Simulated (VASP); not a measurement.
Wanted: the native input for a VASP 6.6.1 run.

- Task: relaxation of cell and atoms
- Functional: PBE
- Potentials or basis: VASP PAW PBE potentials, release 64 (Ho_3, Si, I), 4f in core
- Cutoff: 500 eV
- k mesh: 4 × 8 × 4
- Occupations: gaussian, width 0.1 eV
- Spin: no spin polarisation
- Dipole correction: no
- Further INCAR settings: ALGO = Normal; EDIFF = 1e-07; IBRION = 2; EDIFFG = -0.01; NSW = 100; ISIF = 3

The structure of HoSiI4 lies in POSCAR:

```
HoSiI4
1.0
    7.3708418663      0.0000000000      0.0000000000
    0.0000000000      4.2611843430      0.0000000000
   -0.9722950803      0.0000000000      7.6000372831
Ho Si I
1 1 4
Direct
    0.5000000000      0.5000000000      0.5000000000
    0.0000000000      0.0000000000      0.0000000000
    0.2640346297      0.0000000000      0.6367525576
    0.7445904224      0.5000000000      0.8598093709
    0.2554095776      0.5000000000      0.1401906291
    0.7359653703      0.0000000000      0.3632474424
```

The cell was generated, and may not be a known phase.

These files were run (other wordings do the same):

INCAR

```
SYSTEM = HoSiI4
PREC     = Accurate       ! precision mode
ENCUT    = 500            ! plane-wave cutoff, eV
EDIFF    = 1E-7           ! SCF threshold, eV
ISMEAR   = 0              ! smearing method
SIGMA    = 0.1            ! smearing width, eV
LREAL    = .False.        ! projectors in reciprocal space
LASPH    = .True.         ! aspherical terms in the spheres
NELM     = 200            ! most SCF steps
ALGO     = Normal         ! electronic algorithm
ISIF     = 3              ! what is computed and relaxed
LWAVE    = .False.        ! write WAVECAR
LCHARG   = .False.        ! write CHGCAR
GGA      = PE             ! functional
IBRION   = 2              ! ionic algorithm
NSW      = 100            ! ionic steps
EDIFFG   = -0.01          ! ionic threshold
GGA_COMPAT= .False.      
NELMIN   = 4            
LMAXMIX  = 6              ! l up to which the mixer works
```

KPOINTS

```
regular mesh
0
Gamma
  4 8 4
  0 0 0
```

Potentials or basis: VASP PAW PBE potentials, release 64 (Ho_3, Si, I), 4f in core.

Launch:

```console
$ cat potpaw_PBE.64/Ho_3/POTCAR potpaw_PBE.64/Si/POTCAR potpaw_PBE.64/I/POTCAR > POTCAR
$ mpirun -np 1 vasp_std > vasp.out
```

It gave:

| Quantity | Value |
| --- | --- |
| Relaxed volume | 44.60 Å³/atom |
| Relaxed cell | a = 8.608 Å, b = 4.300 Å, c = 7.984 Å, α = 90.00°, β = 115.10°, γ = 90.00° |
| Space group after relaxing (to 0.1 Å) | P2/m (No. 10) |
| Energy gained by relaxing | 10.3 meV/atom |
| Ionic steps | 49 |
| Pressure after relaxing | 0.0 GPa |
| Largest force after relaxing | 0.009 eV/Å |
| Band gap on the k mesh | zero (an odd number of electrons rules out a gap without spin polarisation) |

Caveat: a cell axis changed by over 15 % at a fixed basis, so the end point is rough; spin-orbit coupling is left out, which moves the levels of the heavy elements; the 4f electrons are frozen in the core, so they carry no moment and show no levels; an odd number of electrons without spin polarisation forces a metal; a magnetic or distorted state may lie lower; the run has no spin polarisation.

Run time: 110 min on 1 thread of Intel(R) Xeon(R) Platinum 8488C (Sapphire Rapids) (shared host), peak memory 0.51 GiB.
